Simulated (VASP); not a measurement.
# GaP (R3m) in VASP: further runs

The runs below take GaP through single point, with r2SCAN.

Program: VASP 6.6.1. These are calculated values, not measurements. Logs are shortened: lines on timing, memory, paths and dates and some standing lists are left out, and cuts for length are marked.

**1. The cell of the first run**

It takes space group R3m (No. 160, trigonal). The conventional cell has a = 3.893 Å, b = 3.893 Å, c = 9.403 Å, α = 90.00°, β = 90.00°, γ = 120.00°. Within 3.1 Å of Ga (site symmetry 3m) lie 4 P at 2.36 to 2.38 Å. P (site symmetry 3m) has 4 Ga at 2.36 to 2.38 Å within 3.1 Å.

**2. Single point, r2SCAN (epitaxial 111 strain +1.0%)**

File POSCAR:

```
GaP
1.0
   -0.0255635228      2.7270897574      2.7270897574
    2.7270897574     -0.0255635228      2.7270897574
    2.7270897574      2.7270897574     -0.0255635228
Ga P
1 1
Direct
   -0.0006006557     -0.0006006557     -0.0006006557
    0.2506006557      0.2506006557      0.2506006557
```

File INCAR.step1:

```
SYSTEM = GaP
  PREC = Accurate
  ENCUT = 520
  ISMEAR = 0
  SIGMA = 0.01
  LREAL = .FALSE.
  LASPH = .TRUE.
  NELM = 80
  NBANDS = 16
  GGA = PE
  ALGO = Normal
  EDIFF = 1E-4
  LWAVE = .TRUE.
  LCHARG = .FALSE.
```

File INCAR.step2:

```
SYSTEM = GaP
  PREC = Accurate
  ENCUT = 520
  EDIFF = 1E-6
  ISMEAR = 0
  SIGMA = 0.01
  LREAL = .FALSE.
  LASPH = .TRUE.
  NELM = 80
  ALGO = Normal
  ISIF = 2
  LWAVE = .FALSE.
  LCHARG = .FALSE.
  METAGGA = R2SCAN
  LMIXTAU = .TRUE.
  NBANDS = 16
  ISTART = 1
```

File KPOINTS:

```
regular mesh
0
G
  8 8 8
  0 0 0
```

Potentials or basis: VASP PAW PBE potentials, release 64 (Ga_d, P).

Started as:

```console
cat potpaw_PBE.64/Ga_d/POTCAR potpaw_PBE.64/P/POTCAR > POTCAR
cp INCAR.step1 INCAR
mpirun -np 1 vasp_std > vasp.out
cp INCAR.step2 INCAR
mpirun -np 1 vasp_std > vasp.out
```

OUTCAR:

```text
SYSTEM = GaP
   PREC = Accurate
   ENCUT = 520
   EDIFF = 1E-6
   ISMEAR = 0
   LREAL = .FALSE.
   LASPH = .TRUE.
   NELM = 80
   ISIF = 2
   METAGGA = R2SCAN
   ISTART = 1

 ion  position               nearest neighbor table
   1  0.999  0.999  0.999-   2 2.36   2 2.38   2 2.38   2 2.38
   2  0.251  0.251  0.251-   1 2.36   1 2.38   1 2.38   1 2.38

  LATTYP: Found a trigonal (rhomboedric) cell.
 ALAT       =     3.8567720419
 COS(alpha) =     0.4906045246

  Lattice vectors:

 A1 = (  -0.0255635228,   2.7270897574,   2.7270897574)
 A2 = (   2.7270897574,  -0.0255635228,   2.7270897574)
 A3 = (   2.7270897574,   2.7270897574,  -0.0255635228)

Analysis of symmetry for initial positions (statically):
=====================================================================
 Subroutine PRICEL returns:
 Original cell was already a primitive cell.

 Routine SETGRP: Setting up the symmetry group for a
 trigonal (rhombohedral) supercell.

 Subroutine GETGRP returns: Found  6 space group operations
 (whereof  6 operations were pure point group operations)
 out of a pool of 12 trial point group operations.

The static configuration has the point symmetry C_3v.

Analysis of symmetry for dynamics (positions and initial velocities):
=====================================================================
 Subroutine PRICEL returns:
 Original cell was already a primitive cell.

 Routine SETGRP: Setting up the symmetry group for a
 trigonal (rhombohedral) supercell.

 Subroutine GETGRP returns: Found  6 space group operations
 (whereof  6 operations were pure point group operations)
 out of a pool of 12 trial point group operations.

The dynamic configuration has the point symmetry C_3v.

 Subroutine INISYM returns: Found  6 space group operations
 (whereof  6 operations are pure point group operations),
 and found     1 'primitive' translations

----------------------------------------------------------------------------------------

                                     Primitive cell

  volume of cell :      41.1332

  direct lattice vectors                    reciprocal lattice vectors
    -0.025563523  2.727089757  2.727089757    -0.180787565  0.182498290  0.182498290
     2.727089757 -0.025563523  2.727089757     0.182498290 -0.180787565  0.182498290
     2.727089757  2.727089757 -0.025563523     0.182498290  0.182498290 -0.180787565

  length of vectors
     3.856772042  3.856772042  3.856772042     0.315111719  0.315111719  0.315111719

  position of ions in fractional coordinates (direct lattice)
     0.999399344  0.999399344  0.999399344
     0.250600656  0.250600656  0.250600656

  ion indices of the primitive-cell ions
   primitive index   ion index
                 1           1
                 2           2

----------------------------------------------------------------------------------------

 KPOINTS: regular mesh

Automatic generation of k-mesh.
 Grid dimensions read from file:
 generate k-points for:    8    8    8

 Generating k-lattice:

  Cartesian coordinates                     Fractional coordinates (reciprocal lattice)
    -0.022598446  0.022812286  0.022812286     0.125000000  0.000000000 -0.000000000
     0.022812286 -0.022598446  0.022812286     0.000000000  0.125000000 -0.000000000
     0.022812286  0.022812286 -0.022598446     0.000000000  0.000000000  0.125000000

  Length of vectors
     0.039388965  0.039388965  0.039388965

  Shift w.r.t. Gamma in fractional coordinates (k-lattice)
     0.000000000  0.000000000  0.000000000

 Subroutine IBZKPT returns following result:
 ===========================================

 Found     65 irreducible k-points:

 Following reciprocal coordinates:
            Coordinates               Weight
  0.000000  0.000000  0.000000      1.000000
  0.125000  0.000000  0.000000      6.000000
  0.250000  0.000000  0.000000      6.000000
  0.375000  0.000000  0.000000      6.000000
  0.500000  0.000000  0.000000      3.000000
  0.125000  0.125000  0.000000      6.000000
[... 16 lines left out ...]
  0.250000  0.125000  0.125000      6.000000
  0.375000  0.125000  0.125000      6.000000
 [... further k-points ...]
   k-points           NKPTS =     65   k-points in BZ     NKDIM =     65   number of bands    NBANDS=     16
   number of dos      NEDOS =    301   number of ions     NIONS =      2
   total plane-waves  NPLWV =  27000
   dimension x,y,z NGX =    30 NGY =   30 NGZ =   30
   dimension x,y,z NGXF=    60 NGYF=   60 NGZF=   60
   ions per type =               1   1
   NGX,Y,Z   is equivalent  to a cutoff of  12.93, 12.93, 12.93 a.u.
   NGXF,Y,Z  is equivalent  to a cutoff of  25.86, 25.86, 25.86 a.u.
 SYSTEM =  GaP
   PREC   = accura    normal or accurate (medium, high low for compatibility)
   ISTART =      1    job   : 0-new  1-cont  2-samecut
   ICHARG =      0    charge: 1-file 2-atom 10-const
   ISPIN  =      1    spin polarized calculation?
   LNONCOLLINEAR =      F non collinear calculations
   LSORBIT =      F    spin-orbit coupling
   LASPH  =      T    aspherical Exc in radial PAW
   ENCUT  =  520.0 eV  38.22 Ry    6.18 a.u.   7.17  7.17  7.17*2*pi/ulx,y,z
   NELM   =     80;   NELMIN=  2; NELMDL=  0     # of ELM steps
   EDIFF  = 0.1E-05   stopping-criterion for ELM
   LREAL  =      F    real-space projection
   EDIFFG = 0.1E-04   stopping-criterion for IOM
   NSW    =      0    number of steps for IOM
   IBRION =     -1    ionic relax: 0-MD 1-quasi-New 2-CG
   NFREE  =      0    steps in history (QN), initial steepest desc. (CG)
   ISIF   =      2    stress and relaxation
   ISYM   =      2    0-nonsym 1-usesym 2-fastsym
   POTIM  = 0.5000    time-step for ionic-motion
   TEBEG  =    0.0;   TEEND  =   0.0 temperature during run
   PSTRESS=    0.0 pullay stress
   NELECT =      18.0000    total number of electrons
   NUPDOWN=      -1.0000    fix difference up-down
   EMIN   =  10.00;   EMAX   =-10.00  energy-range for DOS
   EFERMI =   0.00;   METHOD = LEGACY
   ISMEAR =     0;   SIGMA  =   0.01  broadening in eV -4-tet -1-fermi 0-gaus
   EFERMI_NEDOS =   21; number of points for ismear=-14 and -15
   IALGO  =     38    algorithm
   IMIX   =      4    mixing-type and parameters
     AMIX     =   0.40;   BMIX     =  1.00
     AMIX_MAG =   1.60;   BMIX_MAG =  1.00
  volume/ion in A,a.u.               =      20.57       138.79
  Fermi-wavevector in a.u.,A,eV,Ry     =   1.242896  2.348734 21.018166  1.544792
  Thomas-Fermi vector in A             =   2.377231
   LORBIT       =      0    0 simple, 1 ext, 2 COOP (PROOUT), +10 PAW based schemes
   METAGGA = R2SCAN    functional components
   LHFCALC =     F    Hartree Fock is set to
   AEXX    =    0.0000 exact exchange contribution
   IVDW    =     0    specifies the selected vdW correction
   LEPSILON=     F    determine dielectric tensor
   LRPA    =     F    only Hartree local field effects (RPA)
 non-spin polarized calculation
 Gauss-broadening in eV      SIGMA  =   0.01
  energy-cutoff  :      520.00
  volume of cell :       41.13
 maximum number of plane-waves:      1128
 NGX is ok and might be reduce to    30
   NGX = 15   NGY = 15   NGZ = 15

 number of electron      17.9999997 magnetization

 Free energy of the ion-electron system (eV)
  ---------------------------------------------------
  ext. energy  EPLUGINS =         0.00000000
  ---------------------------------------------------
  free energy    TOTEN  =       -21.45777124 eV

  energy without entropy =      -21.45777124  energy(sigma->0) =      -21.45777124

 E-fermi :   4.4347     XC(G=0): -10.4712

 val. band max:        4.3674969623   @ k =   0.0000   0.0000   0.0000
 cond. band min:       6.1401740314   @ k =   0.5000   0.5000   0.5000
 fundamental gap:      1.7726770691
 Fermi energy:         4.4346830083

 k-point     1 :       0.0000    0.0000    0.0000
  band No.  band energies     occupation
      1     -10.6657      2.00000
      2     -10.6644      2.00000
      3     -10.6644      2.00000
      4     -10.5563      2.00000
      5     -10.5563      2.00000
      6      -8.5993      2.00000
[... 8 lines left out ...]
     15      14.5528      0.00000
     16      14.5528      0.00000

 k-point     2 :       0.1250    0.0000    0.0000
  band No.  band energies     occupation
      1     -10.6794      2.00000
      2     -10.6608      2.00000
      3     -10.6598      2.00000
      4     -10.5564      2.00000
      5     -10.5562      2.00000
      6      -8.3921      2.00000
[... 8 lines left out ...]
     15      13.9680      0.00000
     16      14.5804      0.00000

 k-point     3 :       0.2500    0.0000    0.0000
  band No.  band energies     occupation
      1     -10.7112      2.00000
      2     -10.6505      2.00000
      3     -10.6496      2.00000
      4     -10.5555      2.00000
      5     -10.5546      2.00000
      6      -7.8076      2.00000
[... 8 lines left out ...]
     15      13.8437      0.00000
     16      14.8317      0.00000

 k-point     4 :       0.3750    0.0000    0.0000
  band No.  band energies     occupation
      1     -10.7393      2.00000
      2     -10.6423      2.00000
      3     -10.6414      2.00000
      4     -10.5525      2.00000
      5     -10.5508      2.00000
      6      -7.0002      2.00000
[... 8 lines left out ...]
     15      14.8942      0.00000
     16      15.1412      0.00000

 k-point     5 :       0.5000    0.0000    0.0000
  band No.  band energies     occupation
      1     -10.7502      2.00000
      2     -10.6397      2.00000
      3     -10.6387      2.00000
      4     -10.5505      2.00000
      5     -10.5485      2.00000
      6      -6.5134      2.00000
[... 8 lines left out ...]
     15      16.4365      0.00000
     16      16.6616      0.00000

 k-point     6 :       0.1250    0.1250    0.0000
  band No.  band energies     occupation
      1     -10.6891      2.00000
      2     -10.6560      2.00000
      3     -10.6550      2.00000
      4     -10.5603      2.00000
      5     -10.5531      2.00000
      6      -8.3211      2.00000
[... 8 lines left out ...]
     15      14.8086      0.00000
     16      14.9600      0.00000

 k-point     7 :       0.2500    0.1250   -0.0000
  band No.  band energies     occupation
      1     -10.7144      2.00000
      2     -10.6462      2.00000
      3     -10.6453      2.00000
      4     -10.5634      2.00000
      5     -10.5500      2.00000
      6      -7.8591      2.00000
[... 8 lines left out ...]
     15      14.8478      0.00000
     16      16.0414      0.00000

 k-point     8 :       0.3750    0.1250   -0.0000
  band No.  band energies     occupation
      1     -10.7393      2.00000
      2     -10.6391      2.00000
      3     -10.6362      2.00000
      4     -10.5620      2.00000
      5     -10.5472      2.00000
      6      -7.1061      2.00000
[... 8 lines left out ...]
     15      15.6967      0.00000
     16      15.8421      0.00000

 k-point     9 :       0.5000    0.1250    0.0000
  band No.  band energies     occupation
      1     -10.7524      2.00000
      2     -10.6359      2.00000
      3     -10.6329      2.00000
      4     -10.5566      2.00000
      5     -10.5476      2.00000
      6      -6.4283      2.00000
[... 8 lines left out ...]
     15      16.5787      0.00000
     16      16.9073      0.00000
[... 172 lines left out ...]
 k-point    19 :       0.5000    0.3750   -0.0000
  band No.  band energies     occupation
      1     -10.7808      2.00000
      2     -10.6060      2.00000
      3     -10.6045      2.00000
      4     -10.5850      2.00000
      5     -10.5374      2.00000
      6      -5.7975      2.00000
[... 8 lines left out ...]
     15      16.9119      0.00000
     16      18.2023      0.00000

 k-point    20 :      -0.3750    0.3750    0.0000
  band No.  band energies     occupation
      1     -10.7731      2.00000
      2     -10.6156      2.00000
      3     -10.6087      2.00000
      4     -10.5757      2.00000
      5     -10.5434      2.00000
      6      -5.6324      2.00000
[... 8 lines left out ...]
     15      15.2795      0.00000
     16      19.7347      0.00000

 k-point    21 :       0.5000    0.5000    0.0000
  band No.  band energies     occupation
      1     -10.7888      2.00000
      2     -10.5997      2.00000
      3     -10.5971      2.00000
      4     -10.5914      2.00000
      5     -10.5342      2.00000
      6      -5.5787      2.00000
[... 8 lines left out ...]
     15      17.3022      0.00000
     16      17.8981      0.00000

 k-point    22 :       0.1250    0.1250    0.1250
  band No.  band energies     occupation
      1     -10.6814      2.00000
      2     -10.6594      2.00000
      3     -10.6594      2.00000
      4     -10.5563      2.00000
      5     -10.5563      2.00000
      6      -8.3853      2.00000
[... 8 lines left out ...]
     15      13.9022      0.00000
     16      14.6274      0.00000

 k-point    23 :       0.2500    0.1250    0.1250
  band No.  band energies     occupation
      1     -10.7020      2.00000
      2     -10.6540      2.00000
      3     -10.6498      2.00000
      4     -10.5593      2.00000
      5     -10.5533      2.00000
      6      -8.0475      2.00000
[... 8 lines left out ...]
     15      14.2830      0.00000
     16      15.7810      0.00000

 k-point    24 :       0.3750    0.1250    0.1250
  band No.  band energies     occupation
      1     -10.7292      2.00000
      2     -10.6431      2.00000
      3     -10.6411      2.00000
      4     -10.5591      2.00000
      5     -10.5511      2.00000
      6      -7.3717      2.00000
[... 8 lines left out ...]
     15      15.5765      0.00000
     16      16.2362      0.00000

 [... further k-points ...]
[... 5 lines left out ...]
  --------------------------------------------------------------------------------------
  -------------------------------------------------------------------------------------
  Total       -0.3490280     -0.3490280     -0.3490280      0.1720540      0.1720540      0.1720540
  in kB      -13.5949833    -13.5949833    -13.5949833      6.7016727      6.7016727      6.7016727
  external PRESSURE =     -13.5949833 kB  Pullay stress =       0.0000000 kB

 VOLUME and BASIS-vectors are now :
 -----------------------------------------------------------------------------
  energy-cutoff  :      520.00
  volume of cell :       41.13
      direct lattice vectors                 reciprocal lattice vectors
    -0.025563523  2.727089757  2.727089757    -0.180787565  0.182498290  0.182498290
     2.727089757 -0.025563523  2.727089757     0.182498290 -0.180787565  0.182498290
     2.727089757  2.727089757 -0.025563523     0.182498290  0.182498290 -0.180787565

 POSITION                                       TOTAL-FORCE (eV/Angst)
 -----------------------------------------------------------------------------------
      5.42536      5.42536      5.42536         0.000880      0.000880      0.000880
      1.36041      1.36041      1.36041        -0.000880     -0.000880     -0.000880
 -----------------------------------------------------------------------------------
    total drift:                                0.001598      0.001598      0.001598

  FREE ENERGIE OF THE ION-ELECTRON SYSTEM (eV)
  ---------------------------------------------------
  free  energy   TOTEN  =       -21.4577712415 eV

  energy  without entropy=      -21.4577712415  energy(sigma->0) =      -21.45777124
```

It took 5.6 min on 1 thread of Intel Xeon 8259CL, shared host; peak memory 0.17 GiB.

Results:

| Property | Result |
| --- | --- |
| Free energy | -21.4578 eV |
| Pressure | -1.4 GPa |
| Band gap on the k mesh | 1.77 eV (least direct gap 2.12 eV) |

Stress tensor (GPa, compression positive):
```
-1.36  0.67  0.67
 0.67 -1.36  0.67
 0.67  0.67 -1.36
```

Levels at points of the mesh, in eV from the valence-band top:
| k point | band 6 | band 7 | band 8 | band 9 | band 10 | band 11 | band 12 | band 13 |
| --- | --- | --- | --- | --- | --- | --- | --- | --- |
| (0.00, 0.00, 0.00) | -12.97 | -0.10 | -0.10 | 0.00 | 2.12 | 4.07 | 4.07 | 4.25 |
| (0.50, 0.00, 0.00) | -10.88 | -6.83 | -1.22 | -1.16 | 1.97 | 4.98 | 5.05 | 8.75 |
| (0.50, 0.50, 0.00) | -9.95 | -6.95 | -2.87 | -2.75 | 1.85 | 2.08 | 11.10 | 11.17 |
| (0.50, 0.50, 0.50) | -10.79 | -6.79 | -1.28 | -1.28 | 1.77 | 4.92 | 4.92 | 8.65 |

Caveat: the cell differs from its parent crystal (epitaxial 111 strain +1.0%); the PAW data sets were made with another functional, which shifts forces and pressure a little.

**3. Single point, r2SCAN (epitaxial 111 strain +2.0%)**

File POSCAR:

```
GaP
1.0
   -0.0511634625      2.7287438107      2.7287438107
    2.7287438107     -0.0511634625      2.7287438107
    2.7287438107      2.7287438107     -0.0511634625
Ga P
1 1
Direct
   -0.0011616816     -0.0011616816     -0.0011616816
    0.2511616816      0.2511616816      0.2511616816
```

File INCAR.step1:

```
SYSTEM = GaP
PREC     = Accurate       ! precision mode
ENCUT    = 520            ! plane-wave cutoff, eV
ISMEAR   = 0              ! smearing method
SIGMA    = 0.01           ! smearing width, eV
LREAL    = .False.        ! projectors in reciprocal space
LASPH    = .True.         ! aspherical terms in the spheres
NELM     = 80             ! most SCF steps
NBANDS   = 16             ! bands
GGA      = PE             ! functional
ALGO     = Normal         ! electronic algorithm
EDIFF    = 1E-4           ! SCF threshold, eV
LWAVE    = .True.         ! write WAVECAR
LCHARG   = .False.        ! write CHGCAR
```

File INCAR.step2:

```
SYSTEM = GaP
PREC     = Accurate       ! precision mode
ENCUT    = 520            ! plane-wave cutoff, eV
EDIFF    = 1E-7           ! SCF threshold, eV
ISMEAR   = 0              ! smearing method
SIGMA    = 0.01           ! smearing width, eV
LREAL    = .False.        ! projectors in reciprocal space
LASPH    = .True.         ! aspherical terms in the spheres
NELM     = 80             ! most SCF steps
ALGO     = Normal         ! electronic algorithm
ISIF     = 2              ! what is computed and relaxed
LWAVE    = .False.        ! write WAVECAR
LCHARG   = .True.         ! write CHGCAR
METAGGA  = R2SCAN         ! meta-GGA
LMIXTAU  = .True.       
LELF     = .True.         ! ELF
LVHAR    = .True.       
NBANDS   = 16             ! bands
ISTART   = 1
```

File KPOINTS:

```
regular mesh
0
Gamma
  8 8 8
  0 0 0
```

Potentials or basis: VASP PAW PBE potentials, release 64 (Ga_d, P).

Started as:

```console
cat potpaw_PBE.64/Ga_d/POTCAR potpaw_PBE.64/P/POTCAR > POTCAR
cp INCAR.step1 INCAR
mpirun -np 1 vasp_std > vasp.out
cp INCAR.step2 INCAR
mpirun -np 1 vasp_std > vasp.out
```

Run time: 5.9 min. Hardware: 1 thread of Intel Xeon 8259CL, shared host; peak memory 0.17 GiB.

The run converged. Its results:

- Free energy: -21.4427 eV
- Pressure: -2.6 GPa
- Band gap on the k mesh: 1.53 eV (least direct gap 1.90 eV)

Stress tensor (GPa, compression positive):
```
-2.56  1.29  1.29
 1.29 -2.56  1.29
 1.29  1.29 -2.56
```

Levels at points of the mesh, in eV from the valence-band top:
| k point | band 7 | band 8 | band 9 | band 10 | band 11 | band 12 |
| --- | --- | --- | --- | --- | --- | --- |
| (0.00, 0.00, 0.00) | -0.19 | -0.19 | 0.00 | 1.90 | 3.97 | 3.97 |
| (0.50, 0.00, 0.00) | -6.80 | -1.25 | -1.15 | 1.90 | 4.92 | 5.06 |
| (0.50, 0.50, 0.00) | -6.93 | -2.92 | -2.70 | 1.75 | 2.10 | 10.82 |
| (0.50, 0.50, 0.50) | -6.74 | -1.38 | -1.38 | 1.53 | 4.80 | 4.80 |

Caveat: the cell differs from its parent crystal (epitaxial 111 strain +2.0%); the PAW data sets were made with another functional, which shifts forces and pressure a little. A k mesh can miss the band edges.

[end of part 1 of 2]
